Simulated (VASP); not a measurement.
Set up this calculation in VASP 6.6.1, as the native input.

```
Task                   : single point
Functional             : r2SCAN
Potentials or basis    : VASP PAW PBE potentials, release 64 (Si, O)
Cutoff                 : 660 eV
k mesh                 : 6 × 6 × 8
Occupations            : gaussian, width 0.05 eV
Spin                   : no spin polarisation
Dipole correction      : no
Further INCAR settings : ALGO = Normal; EDIFF = 1e-06; NBANDS = 25
```

The system is SiO2.

```
Si O
1.0
     4.18541    0.00000    0.00000
     0.00000    4.18541    0.00000
     0.00000    0.00000    2.66874
Si O
2 4
Direct
  0.44624 0.50000 0.33138
  0.00000 0.00000 0.00000
  0.69389 0.69389 0.00000
  0.19389 0.80611 0.50000
  0.30611 0.30611 0.00000
  0.80611 0.19389 0.50000
```

This cell differs from its parent crystal: atom 1 (Si) moved by (-0.225, -0.450) A along x and z.

These files were run (other wordings do the same):

POSCAR

```
SiO2
1.0
    4.1854060762      0.0000000000      0.0000000000
    0.0000000000      4.1854060762      0.0000000000
    0.0000000000      0.0000000000      2.6687449733
Si O
2 4
Direct
    0.4462417754      0.5000000000      0.3313814154
    0.0000000000      0.0000000000      0.0000000000
    0.6938852014      0.6938852014      0.0000000000
    0.1938852014      0.8061147986      0.5000000000
    0.3061147986      0.3061147986      0.0000000000
    0.8061147986      0.1938852014      0.5000000000
```

INCAR.step1

```
SYSTEM = SiO2
  ALGO = Normal
  EDIFF = 1E-5
  ENCUT = 660
  GGA = PE
  GGA_COMPAT = .FALSE.
  ISMEAR = 0
  LASPH = .TRUE.
  LCHARG = .FALSE.
  LREAL = .FALSE.
  LWAVE = .TRUE.
  NBANDS = 25
  NELM = 120
  PREC = Accurate
  SIGMA = 0.05
```

INCAR.step2

```
SYSTEM = SiO2
  ALGO = Normal
  EDIFF = 1E-6
  ENCUT = 660
  GGA_COMPAT = .FALSE.
  ISIF = 2
  ISMEAR = 0
  ISTART = 1
  LASPH = .TRUE.
  LCHARG = .FALSE.
  LMIXTAU = .TRUE.
  LREAL = .FALSE.
  LWAVE = .FALSE.
  METAGGA = R2SCAN
  NBANDS = 25
  NELM = 120
  PREC = Accurate
  SIGMA = 0.05
```

KPOINTS

```
k-points
0
G
  6 6 8
  0 0 0
```

Potentials or basis: VASP PAW PBE potentials, release 64 (Si, O).

The run is started by

```console
$ cat potpaw_PBE.64/Si/POTCAR potpaw_PBE.64/O/POTCAR > POTCAR
$ cp INCAR.step1 INCAR
$ mpirun -np 1 vasp_std > vasp.out
$ cp INCAR.step2 INCAR
$ mpirun -np 1 vasp_std > vasp.out
```

It gave:

- Pressure: 36.9 GPa
- Largest force: 23.478 eV/Å
- Band gap on the k mesh: 4.96 eV

Caveat: the cell differs from its parent crystal (atom 1 (Si) moved by (-0.225, -0.450) A along x and z); the stress differs along the axes, from 22 to 46 GPa; the PAW data sets were made with another functional, which shifts forces and pressure a little.

Wall time 14 min on 1 thread of Oxide Virtual Turin-like Processor (shared host), peak memory 0.27 GiB.
